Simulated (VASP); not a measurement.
## C62N (a cell with a defect): single point with HSE06

C62N (a cell with a defect):

```
C N
1.0
     7.14316    0.00000    0.00000
     0.00000    7.14316    0.00000
     0.00000    0.00000    7.14316
C N
62 1
Direct
  0.99901 0.99912 0.24929
  0.99901 0.24949 0.99892
  0.24938 0.99912 0.99892
  0.12663 0.12674 0.37117
  0.12663 0.37137 0.12654
  0.37126 0.12674 0.12654
  0.00008 0.00019 0.74903
  0.00167 0.25175 0.49817
  0.25163 0.00179 0.49817
  0.25076 0.25088 0.74851
  0.12528 0.12539 0.87380
  0.12606 0.37806 0.62403
  0.37795 0.12618 0.62403
  0.37500 0.37511 0.87462
  0.00167 0.49837 0.25155
  0.00008 0.74924 0.99999
  0.25163 0.49837 0.00159
  0.25076 0.74871 0.25068
  0.12606 0.62423 0.37786
  0.12528 0.87400 0.12519
  0.37795 0.62423 0.12598
  0.37500 0.87482 0.37491
  0.99824 0.49900 0.75130
  0.99824 0.75150 0.49880
  0.23626 0.51284 0.51264
  0.25003 0.75105 0.75085
  0.12502 0.62402 0.87598
  0.12502 0.87618 0.62382
  0.37346 0.62377 0.62357
  0.37505 0.87564 0.87544
  0.49826 0.00179 0.25155
  0.49826 0.25175 0.00159
  0.74912 0.00019 0.99999
  0.74860 0.25088 0.25068
  0.62412 0.12618 0.37786
  0.62412 0.37806 0.12598
  0.87389 0.12539 0.12519
  0.87471 0.37511 0.37491
  0.49889 0.99836 0.75130
  0.51273 0.23637 0.51264
  0.75139 0.99836 0.49880
  0.75094 0.25014 0.75085
  0.62390 0.12513 0.87598
  0.62366 0.37357 0.62357
  0.87607 0.12513 0.62382
  0.87553 0.37516 0.87544
  0.51273 0.51284 0.23617
  0.49889 0.75150 0.99816
  0.75139 0.49900 0.99816
  0.75094 0.75105 0.24994
  0.62366 0.62377 0.37337
  0.62390 0.87618 0.12493
  0.87607 0.62402 0.12493
  0.87553 0.87564 0.37496
  0.49902 0.49913 0.74889
  0.49902 0.74909 0.49893
  0.74898 0.49913 0.49893
  0.74912 0.74923 0.74903
  0.62461 0.62472 0.87423
  0.62461 0.87443 0.62452
  0.87432 0.62472 0.62452
  0.87468 0.87479 0.87459
  0.24028 0.24039 0.24019
```

| Quantity | Value |
| --- | --- |
| Program | VASP 6.6.1 |
| Task | single point |
| Functional | HSE06 |
| Potentials or basis | VASP PAW PBE potentials, release 64 (C, N) |
| Cutoff | 520 eV |
| k mesh | 1 × 1 × 1 |
| Occupations | fermi-dirac, width 0.01 eV |
| Spin | collinear spin |
| Fixed moment | 2 μB |
| Dipole correction | no |
| Grid for exact exchange (PRECFOCK) | Fast |
| Charge | -1 |
| Further INCAR settings | LREAL = Auto; ALGO = Normal; EDIFF = 1e-06; NBANDS = 168; NELECT = 254.0 |
| Share of exact exchange | 0.25 |
| Screening parameter | 0.2079 1/Å |

- Largest force: 1.090 eV/Å
- Net moment: 2.00 μB per cell
- Site moments: C +0.00, -0.00, +0.01, -0.01, +0.03, +0.35, +0.02, -0.02 (each value once); N +0.00 μB
- Valence electrons inside the program's atomic spheres: C 2.59, 2.53, 2.58, 2.57, 2.61 (each value once); N 3.92

Forces in eV/Å, atoms in the order of the input:
```
C    0.125  0.125  0.333
C    0.125  0.333  0.125
C    0.333  0.125  0.125
C   -0.152 -0.152 -0.578
C   -0.152 -0.578 -0.152
C   -0.578 -0.152 -0.152
C    0.081  0.081  0.040
C    0.101  0.041  0.007
C    0.041  0.101  0.007
C    0.046  0.046  0.055
C   -0.085 -0.085 -0.003
C   -0.180 -0.526  0.036
C   -0.526 -0.180  0.036
C   -0.039 -0.039  0.033
C    0.101  0.007  0.041
C    0.081  0.040  0.081
C    0.041  0.007  0.101
C    0.046  0.055  0.046
C   -0.180  0.036 -0.526
C   -0.085 -0.003 -0.085
C   -0.526  0.036 -0.180
C   -0.039  0.033 -0.039
C    0.175  0.231  0.012
C    0.175  0.012  0.231
C    1.083 -0.087 -0.087
C    0.298  0.114  0.114
C   -0.055  0.036 -0.069
C   -0.055 -0.069  0.036
C   -0.365  0.285  0.285
C   -0.295 -0.179 -0.179
C    0.007  0.101  0.041
C    0.007  0.041  0.101
C    0.040  0.081  0.081
C    0.055  0.046  0.046
C    0.036 -0.180 -0.526
C    0.036 -0.526 -0.180
C   -0.003 -0.085 -0.085
C    0.033 -0.039 -0.039
C    0.231  0.175  0.012
C   -0.087  1.083 -0.087
C    0.012  0.175  0.231
C    0.114  0.298  0.114
C    0.036 -0.055 -0.069
C    0.285 -0.365  0.285
C   -0.069 -0.055  0.036
C   -0.179 -0.295 -0.179
C   -0.087 -0.087  1.083
C    0.231  0.012  0.175
C    0.012  0.231  0.175
C    0.114  0.114  0.298
C    0.285  0.285 -0.365
C    0.036 -0.069 -0.055
C   -0.069  0.036 -0.055
C   -0.179 -0.179 -0.295
C    0.079  0.079 -0.141
C    0.079 -0.141  0.079
C   -0.141  0.079  0.079
C    0.132  0.132  0.132
C   -0.043 -0.043 -0.137
C   -0.043 -0.137 -0.043
C   -0.137 -0.043 -0.043
C   -0.036 -0.036 -0.036
N   -0.330 -0.330 -0.330
```

Wall time 11 min on 1 × NVIDIA H100 80GB with 1 thread of AMD EPYC 7R13 Processor (Zen 3), with other jobs on the host, peak memory 1.4 GiB.

Caveat: the k points lie up to 0.88 Å⁻¹ apart, too coarse for converged energies, forces and pressures; the cell carries a net charge on a neutralising background, which shifts energy and pressure; the PAW data sets were made with another functional, which shifts forces and pressure a little; the total moment is fixed, so each spin has its own Fermi level and the state may be an excited one.
